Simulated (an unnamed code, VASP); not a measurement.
# GaAs4 in VASP and in the unnamed code

```
Ga As
1.0
     5.01044    0.00000    0.00000
     0.00000    5.01044    0.00000
     0.00000    0.00000    5.01044
Ga As
1 4
Direct
  0.50000 0.50000 0.50000
  0.50000 0.00000 0.00000
  0.00000 0.50000 0.00000
  0.00000 0.00000 0.50000
  0.00000 0.00000 0.00000
```

Alike in both runs: functional PBE; k mesh 8 × 8 × 8; occupations gaussian, width 0.1 eV; no spin polarisation.

The unnamed code relaxed the structure, and its values are those at the end. VASP's run is a single point on that final structure, the one shown.

|  | VASP | unnamed code |
| --- | --- | --- |
| version | VASP 6.6.1 | unnamed code |
| potentials or method | VASP PAW PBE potentials, release 64 (Ga_d, As) | scalar-relativistic, plane waves, PAW |
| plane-wave cutoff (eV) | 520 | 420 |
| valence electrons in the cell | 33 | 73 |

```tsv
	VASP	unnamed code	unnamed code less VASP
gap on the k mesh at the Fermi level (eV)	none	none	-
pressure (GPa)	0.2	0.0	-0.16
```

A gap of «none» marks a metal or a gap that the smearing closes. VASP's potentials hold 33 valence electrons a cell and the unnamed code's 73, so a difference there can come from the potentials and not from the codes.

How long it took:

- unnamed code: 104 s of wall time on 1 thread of an Intel Xeon at 2.5 GHz (Skylake/Cascade Lake), started by `dft run input.yaml --threads 1 --pin off --max-ram 2560MiB --backend cpu --events-out ev --progress --plain --runs-dir out`.

Each time is that of a single run on a host shared with other jobs, which can slow it. The unnamed code's time covers its whole relaxation, of 4 steps. The unnamed code was a development build. These times show the scale of the cost.
